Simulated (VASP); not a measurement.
# Si2W (I4/mmm) in VASP: a series of runs, part 2 of 2

VASP 6.6.1. The steps go on from the part before.

## 4. Single point, RPBE+D4 (13.65 Å³/atom)

This run uses another cell than the first one, of 13.65 Å³/atom.

INCAR

```
SYSTEM = Si2W
PREC = Accurate ; ENCUT = 500
EDIFF = 1E-6 ; ISMEAR = 0
SIGMA = 0.05 ; LREAL = .False.
LASPH = .True. ; NELM = 120
ALGO = Normal ; ISIF = 2
LWAVE = .False. ; LCHARG = .False.
GGA = RP ; IVDW = 13
NBANDS = 18 ; GGA_COMPAT = .False.
```

KPOINTS

```
Automatic mesh
0
Gamma
  10 10 10
  0 0 0
```

POSCAR

```
Si2W
1.0
   -1.6133419832      1.6133419832      3.9319867966
    1.6133419832     -1.6133419832      3.9319867966
    1.6133419832      1.6133419832     -3.9319867966
Si W
2 1
Direct
    0.3345417296      0.3345417296      0.0000000000
    0.6654582704      0.6654582704      0.0000000000
    0.0000000000      0.0000000000      0.0000000000
```

On the command line:

```
> cat potpaw_PBE.64/Si/POTCAR potpaw_PBE.64/W_sv/POTCAR > POTCAR
> mpirun -np 1 vasp_std > vasp.out
```

Wall time 1.9 min (1 thread of Intel Xeon 8481C, shared host); peak memory 0.24 GiB.

It converged, with:

| Item | Value |
| --- | --- |
| Free energy | -26.9103 eV |
| Pressure | -8.9 GPa |
| Band gap on the k mesh | zero (bands 11 and 12 overlap by 1.29 eV) |
| Dispersion energy per atom | -1.088 eV |

Stress tensor (GPa, compression positive):
```
-8.89  0.00  0.00
 0.00 -8.89  0.00
 0.00  0.00 -9.03
```

Levels at points of the mesh, in eV from the Fermi level:
```tsv
k point	band 9	band 10	band 11	band 12	band 13	band 14
(0.00, 0.00, 0.00)	-2.81	-2.81	0.61	2.68	2.91	3.03
(0.50, 0.00, 0.00)	-2.75	-2.72	-0.43	2.69	2.75	3.91
(0.50, 0.50, 0.00)	-4.98	-3.21	-1.78	2.74	2.95	3.10
(0.50, 0.50, 0.50)	-0.85	-0.85	-0.49	-0.49	0.79	4.47
```

Caveat: the cell stands under tension; the dispersion term is far too large for a dense solid, which distorts pressure and volume; the PAW data sets were made with another functional, which shifts forces and pressure a little; spin-orbit coupling is left out, which moves the levels of the heavy elements.

## 5. Single point, RPBE+D4 (12.60 Å³/atom)

This run uses another cell than the first one, of 12.60 Å³/atom.

INCAR

```
SYSTEM = Si2W
ALGO = Normal
EDIFF = 1E-6
ENCUT = 500
GGA = RP
GGA_COMPAT = .False.
ISIF = 2
ISMEAR = 0
IVDW = 13
LASPH = .True.
LCHARG = .False.
LREAL = .False.
LWAVE = .False.
NBANDS = 18
NELM = 120
PREC = Accurate
SIGMA = 0.05
```

KPOINTS

```
k-points
0
Gamma
  10 10 10
  0 0 0
```

POSCAR

```
Si2W
1.0
   -1.5670183141      1.5670183141      3.8472877619
    1.5670183141     -1.5670183141      3.8472877619
    1.5670183141      1.5670183141     -3.8472877619
Si W
2 1
Direct
    0.3331741591      0.3331741591      0.0000000000
    0.6668258409      0.6668258409      0.0000000000
    0.0000000000      0.0000000000      0.0000000000
```

Potentials or basis: VASP PAW PBE potentials, release 64 (Si, W_sv).

On the command line:

```
> cat potpaw_PBE.64/Si/POTCAR potpaw_PBE.64/W_sv/POTCAR > POTCAR
> mpirun -np 1 vasp_std > vasp.out
```

OUTCAR:

```text
SYSTEM = Si2W
   EDIFF = 1E-6
   ENCUT = 500
   GGA = RP
   ISIF = 2
   ISMEAR = 0
   IVDW = 13
   LASPH = .True.
   LREAL = .False.
   NELM = 120
   PREC = Accurate

 ion  position               nearest neighbor table
   1  0.333  0.333  0.000-   2 2.56   2 2.56   2 2.56   2 2.56   3 2.56   3 2.56   3 2.56   3 2.56
                             3 2.56   2 2.57
   2  0.667  0.667  0.000-   1 2.56   1 2.56   1 2.56   1 2.56   3 2.56   3 2.56   3 2.56   3 2.56
                             3 2.56   1 2.57
   3  0.000  0.000  0.000-   2 2.56   2 2.56   2 2.56   1 2.56   2 2.56   1 2.56   1 2.56   1 2.56
                             1 2.56   2 2.56

  LATTYP: Found a body centered tetragonal cell.
 ALAT       =     3.1340366282
 C/A-ratio  =     2.4551645168

  Lattice vectors:

 A1 = (  -1.5670183141,   1.5670183141,   3.8472877619)
 A2 = (   1.5670183141,  -1.5670183141,   3.8472877619)
 A3 = (   1.5670183141,   1.5670183141,  -3.8472877619)

Analysis of symmetry for initial positions (statically):
=====================================================================
 Subroutine PRICEL returns:
 Original cell was already a primitive cell.

 Routine SETGRP: Setting up the symmetry group for a
 body centered tetragonal supercell.

 Subroutine GETGRP returns: Found 16 space group operations
 (whereof 16 operations were pure point group operations)
 out of a pool of 16 trial point group operations.

The static configuration has the point symmetry D_4h.

Analysis of symmetry for dynamics (positions and initial velocities):
=====================================================================
 Subroutine PRICEL returns:
 Original cell was already a primitive cell.

 Routine SETGRP: Setting up the symmetry group for a
 body centered tetragonal supercell.

 Subroutine GETGRP returns: Found 16 space group operations
 (whereof 16 operations were pure point group operations)
 out of a pool of 16 trial point group operations.

The dynamic configuration has the point symmetry D_4h.

 Subroutine INISYM returns: Found 16 space group operations
 (whereof 16 operations are pure point group operations),
 and found     1 'primitive' translations

----------------------------------------------------------------------------------------

                                     Primitive cell

  volume of cell :      37.7888

  direct lattice vectors                    reciprocal lattice vectors
    -1.567018314  1.567018314  3.847287762     0.000000000  0.319077317  0.129961685
     1.567018314 -1.567018314  3.847287762     0.319077317  0.000000000  0.129961685
     1.567018314  1.567018314 -3.847287762     0.319077317  0.319077317  0.000000000

  length of vectors
     4.439900440  4.439900440  4.439900440     0.344529206  0.344529206  0.451243470

  position of ions in fractional coordinates (direct lattice)
     0.333174159  0.333174159  0.000000000
     0.666825841  0.666825841  0.000000000
     0.000000000  0.000000000  0.000000000

  ion indices of the primitive-cell ions
   primitive index   ion index
                 1           1
                 2           2
                 3           3

----------------------------------------------------------------------------------------

 KPOINTS: k-points
[... 22 lines left out ...]

 Following reciprocal coordinates:
            Coordinates               Weight
  0.000000  0.000000  0.000000      1.000000
  0.100000  0.000000 -0.000000      8.000000
  0.200000  0.000000 -0.000000      8.000000
  0.300000  0.000000 -0.000000      8.000000
  0.400000  0.000000  0.000000      8.000000
  0.500000  0.000000  0.000000      4.000000
[... 16 lines left out ...]
  0.300000  0.300000 -0.000000      8.000000
  0.400000  0.300000 -0.000000     16.000000
 [... further k-points ...]
   k-points           NKPTS =    102   k-points in BZ     NKDIM =    102   number of bands    NBANDS=     18
   number of dos      NEDOS =    301   number of ions     NIONS =      3
   total plane-waves  NPLWV =  32768
   dimension x,y,z NGX =    32 NGY =   32 NGZ =   32
   dimension x,y,z NGXF=    64 NGYF=   64 NGZF=   64
   ions per type =               2   1
   NGX,Y,Z   is equivalent  to a cutoff of  11.98, 11.98, 11.98 a.u.
   NGXF,Y,Z  is equivalent  to a cutoff of  23.96, 23.96, 23.96 a.u.
 SYSTEM =  Si2W
   PREC   = accura    normal or accurate (medium, high low for compatibility)
   ISTART =      0    job   : 0-new  1-cont  2-samecut
   ICHARG =      2    charge: 1-file 2-atom 10-const
   ISPIN  =      1    spin polarized calculation?
   LNONCOLLINEAR =      F non collinear calculations
   LSORBIT =      F    spin-orbit coupling
   LASPH  =      T    aspherical Exc in radial PAW
   ENCUT  =  500.0 eV  36.75 Ry    6.06 a.u.   8.09  8.09  8.09*2*pi/ulx,y,z
   NELM   =    120;   NELMIN=  2; NELMDL= -5     # of ELM steps
   EDIFF  = 0.1E-05   stopping-criterion for ELM
   LREAL  =      F    real-space projection
   EDIFFG = 0.1E-04   stopping-criterion for IOM
   NSW    =      0    number of steps for IOM
   IBRION =     -1    ionic relax: 0-MD 1-quasi-New 2-CG
   NFREE  =      0    steps in history (QN), initial steepest desc. (CG)
   ISIF   =      2    stress and relaxation
   ISYM   =      2    0-nonsym 1-usesym 2-fastsym
   POTIM  = 0.5000    time-step for ionic-motion
   TEBEG  =    0.0;   TEEND  =   0.0 temperature during run
   PSTRESS=    0.0 pullay stress
   NELECT =      22.0000    total number of electrons
   NUPDOWN=      -1.0000    fix difference up-down
   EMIN   =  10.00;   EMAX   =-10.00  energy-range for DOS
   EFERMI =   0.00;   METHOD = LEGACY
   ISMEAR =     0;   SIGMA  =   0.05  broadening in eV -4-tet -1-fermi 0-gaus
   EFERMI_NEDOS =   21; number of points for ismear=-14 and -15
   IALGO  =     38    algorithm
   IMIX   =      4    mixing-type and parameters
     AMIX     =   0.40;   BMIX     =  1.00
     AMIX_MAG =   1.60;   BMIX_MAG =  1.00
  volume/ion in A,a.u.               =      12.60        85.00
  Fermi-wavevector in a.u.,A,eV,Ry     =   1.366978  2.583213 25.424231  1.868628
  Thomas-Fermi vector in A             =   2.493071
   LORBIT       =      0    0 simple, 1 ext, 2 COOP (PROOUT), +10 PAW based schemes
   GGA     = RP    functional components
   LHFCALC =     F    Hartree Fock is set to
   AEXX    =    0.0000 exact exchange contribution
   IVDW    =    13    specifies the selected vdW correction
   LEPSILON=     F    determine dielectric tensor
   LRPA    =     F    only Hartree local field effects (RPA)
 non-spin polarized calculation
 Gauss-broadening in eV      SIGMA  =   0.05
  energy-cutoff  :      500.00
  volume of cell :       37.79
 maximum number of plane-waves:       970
   NGX = 17   NGY = 17   NGZ = 17

 number of electron      22.0000000 magnetization

 Free energy of the ion-electron system (eV)
  ---------------------------------------------------
  ext. energy  EPLUGINS =         0.00000000
  ---------------------------------------------------
  free energy    TOTEN  =       -23.39287518 eV

  energy without entropy =      -23.39180342  energy(sigma->0) =      -23.39233930

 E-fermi :  13.0937     XC(G=0): -12.8302

 val. band max:       13.0841625787   @ k =   0.1000   0.0000  -0.0000
 cond. band min:      13.1112654137   @ k =  -0.1000  -0.2000   0.1000
 fundamental gap:      0.0271028349
 Fermi energy:        13.0937488055

 k-point     1 :       0.0000    0.0000    0.0000
  band No.  band energies     occupation
      1     -60.6652      2.00000
      2     -25.0062      2.00000
      3     -24.9280      2.00000
      4     -24.9280      2.00000
      5      -1.6290      2.00000
      6       5.7518      2.00000
[... 481 lines left out ...]
      5       2.9256      2.00000
      6       4.0378      2.00000
[... 10 lines left out ...]
     17      20.9129      0.00000
     18      22.5876      0.00000

 [... further k-points ...]

------------------------ aborting loop because EDIFF is reached ----------------------------------------

  DFT-D4 for vdW energy calculation

  Edisp (eV):   -3.51505

  FORCE on cell =-STRESS in cart. coord.  units (eV):
  Direction    XX          YY          ZZ          XY          YZ          ZX
  --------------------------------------------------------------------------------------
  -------------------------------------------------------------------------------------
  Total       2.46887     2.46887     2.40416     0.00000     0.00000     0.00000
  in kB     104.67588   104.67588   101.93217     0.00000     0.00000     0.00000
  external pressure =      103.76 kB  Pullay stress =        0.00 kB

 VOLUME and BASIS-vectors are now :
 -----------------------------------------------------------------------------
  energy-cutoff  :      500.00
  volume of cell :       37.79
      direct lattice vectors                 reciprocal lattice vectors
    -1.567018314  1.567018314  3.847287762     0.000000000  0.319077317  0.129961685
     1.567018314 -1.567018314  3.847287762     0.319077317  0.000000000  0.129961685
     1.567018314  1.567018314 -3.847287762     0.319077317  0.319077317  0.000000000

 POSITION                                       TOTAL-FORCE (eV/Angst)
 -----------------------------------------------------------------------------------
      0.00000      0.00000      2.56363         0.000000      0.000000     -0.008903
      0.00000      0.00000      5.13094         0.000000      0.000000      0.008903
      0.00000      0.00000      0.00000        -0.000000     -0.000000      0.000000
 -----------------------------------------------------------------------------------
    total drift:                                0.000000      0.000000      0.000000

  FREE ENERGIE OF THE ION-ELECTRON SYSTEM (eV)
  ---------------------------------------------------
  free  energy   TOTEN  =       -26.9079272510 eV

  energy  without entropy=      -26.9068554894  energy(sigma->0) =      -26.90739137
```

stdout:

```text
POSCAR found type information on POSCAR SiW
 POSCAR found :  2 types and       3 ions
 scaLAPACK will be used
 -----------------------------------------------------------------------------
|                                                                             |
|                                                                             |
|     You enforced a specific xc type in the INCAR file but a different       |
|     I HOPE YOU KNOW WHAT YOU ARE DOING!                                     |
|                                                                             |
 -----------------------------------------------------------------------------

 LDA part: xc-table for (Slater+PW92), standard interpolation
 POSCAR, INCAR and KPOINTS ok, starting setup
 FFT: planning ... GRIDC
 FFT: planning ... GRID_SOFT
 FFT: planning ... GRID
 WAVECAR not read
 entering main loop
```

Wall time 39 s (1 thread of Intel Xeon 8481C, shared host); peak memory 0.22 GiB.

What came out:

| Quantity | Value |
| --- | --- |
| Free energy | -26.9079 eV |
| Pressure | 10.4 GPa |
| Largest force | 0.009 eV/Å |
| Band gap on the k mesh | zero (bands 11 and 12 overlap by 1.49 eV) |
| Dispersion energy per atom | -1.172 eV |

Forces on the atoms (eV/Å):
```
Si   0.000  0.000 -0.009
Si   0.000  0.000  0.009
W    0.000  0.000  0.000
```

Caveat: the cell stands under pressure; the dispersion term is far too large for a dense solid, which distorts pressure and volume; the PAW data sets were made with another functional, which shifts forces and pressure a little; spin-orbit coupling is left out, which moves the levels of the heavy elements.

## 6. Overview

| level | cell | gap on the mesh (eV) | pressure (GPa) | largest force (eV/Å) |
| --- | --- | --- | --- | --- |
| revPBE | a = 4.572 Å, angles 138.4, 138.4, 60.4°, 3 atoms, atomic positions A | none | -2.0 | - |
| PBE+D3(BJ) | a = 4.541 Å, angles 138.5, 138.5, 60.2°, 3 atoms, atomic positions B | none | -5.6 | 0.06 |
| RPBE+D4 | a = 4.546 Å, angles 138.4, 138.4, 60.3°, 3 atoms, atomic positions C | none | -8.9 | - |
| RPBE+D4 | a = 4.440 Å, angles 138.7, 138.7, 59.9°, 3 atoms, atomic positions D | none | 10.4 | 0.01 |

Alike in all rows: task single point; potentials or basis VASP PAW PBE potentials, release 64 (Si, W_sv); no spin polarisation; k mesh 10 × 10 × 10; cutoff (eV) 500; smearing gaussian 0.05 eV.

Caveats: spin-orbit coupling is left out, which moves the levels of the heavy elements; the PAW data sets were made with another functional, which shifts forces and pressure a little (at least some runs); the cell stands under tension (at least some runs); the dispersion term is far too large for a dense solid, which distorts pressure and volume (at least some runs); three body term missing (at least some runs); the cell stands under pressure (at least some runs).

Absolute energies hang on the potentials; compare differences alone.

The gap in the log of VASP goes by the Fermi energy; the results here count the filled bands.